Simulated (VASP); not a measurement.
A run of VASP 6.6.1 is set up as follows.

File INCAR:

```
SYSTEM = Gd
PREC = Accurate
ENCUT = 600
EDIFF = 1E-7
ISMEAR = -1
SIGMA = 0.1
LREAL = .False.
LASPH = .True.
NELM = 150
ALGO = Normal
ISIF = 3
LWAVE = .False.
LCHARG = .False.
ISPIN = 2
MAGMOM = 7
LORBIT = 11
LMAXMIX = 6
GGA = PE
IBRION = 2
NSW = 60
EDIFFG = -0.005
PSTRESS = 44.0
```

File KPOINTS:

```
regular mesh
0
Gamma
  14 14 14
  0 0 0
```

File POSCAR:

```
Gd
1.0
    0.0000000000      2.4514370351      2.4514370351
    2.4514370351      0.0000000000      2.4514370351
    2.4514370351      2.4514370351      0.0000000000
Gd
1
Direct
    0.0000000000      0.0000000000      0.0000000000
```

Potentials or basis: VASP PAW PBE potentials, release 64 (Gd).

The run is started by

```console
$ cat potpaw_PBE.64/Gd/POTCAR > POTCAR
$ mpirun -np 1 vasp_std > vasp.out
```

(1) Predict the site moments.

(2) What does it give for the space group after relaxing (to 0.1 Å)?

(3) Estimate the relaxed volume.

(4) Estimate the relaxed cell.

Answers

(1) Gd +6.89 μB.

(2) Fm-3m (No. 225).

(3) 29.55 Å³/atom.

(4) a = 3.470 Å, b = 3.470 Å, c = 3.470 Å, α = 60.00°, β = 60.00°, γ = 60.00°.

Caveat: the cell is relaxed towards a set pressure, so the run minimises the enthalpy, not the energy; semilocal functionals describe open f shells poorly, which spoils levels, moments and volumes.

Run time: the PBE cell relaxation behind this took 6.8 min of wall time on one MPI rank of AMD EPYC 7R13 (Zen 3). The host was shared, so the time is rough.
